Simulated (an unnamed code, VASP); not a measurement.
**One calculation of Li2B3, two programs**

```
Li B
1.0
     3.56808    0.00000    0.00000
    -1.78404    3.09005    0.00000
     0.00000    0.00000    4.09216
Li B
2 3
Direct
  0.33333 0.66667 0.35592
  0.66667 0.33333 0.35592
  0.50000 0.00000 0.85599
  0.00000 0.50000 0.85599
  0.50000 0.50000 0.85599
```

Alike in both runs: functional PBE; k mesh 4 × 4 × 5; occupations gaussian, width 0.2 eV; no spin polarisation.

The unnamed code relaxed the structure, and its values are those at the end. VASP's run is a single point on that final structure, the one shown.

|  | VASP | unnamed code |
| --- | --- | --- |
| version | VASP 6.6.1 | unnamed code |
| potentials or method | VASP PAW PBE potentials, release 64 (Li_sv, B) | scalar-relativistic, plane waves, PAW |
| plane-wave cutoff (eV) | 750 | 420 |
| valence electrons in the cell | 15 | 15 |

|  | VASP | unnamed code | unnamed code less VASP |
| --- | --- | --- | --- |
| gap on the k mesh at the Fermi level (eV) | none | none | - |
| pressure (GPa) | -0.2 | -0.2 | +0.09 |

A gap of «none» marks a metal or a gap that the smearing closes.

The k mesh is coarse, so the values compare programs but aren't converged.

Run times:

- unnamed code: 7.3 s of wall time on 1 thread of an Arm Neoverse V1, started by `dft run input.yaml --threads 1 --pin off --max-ram 2560MiB --backend cpu --events-out ev --progress --plain --runs-dir out`.

Each run was timed once on a shared host, so it is rough. The unnamed code's time covers its whole relaxation, of 6 steps. The unnamed code was a development build.
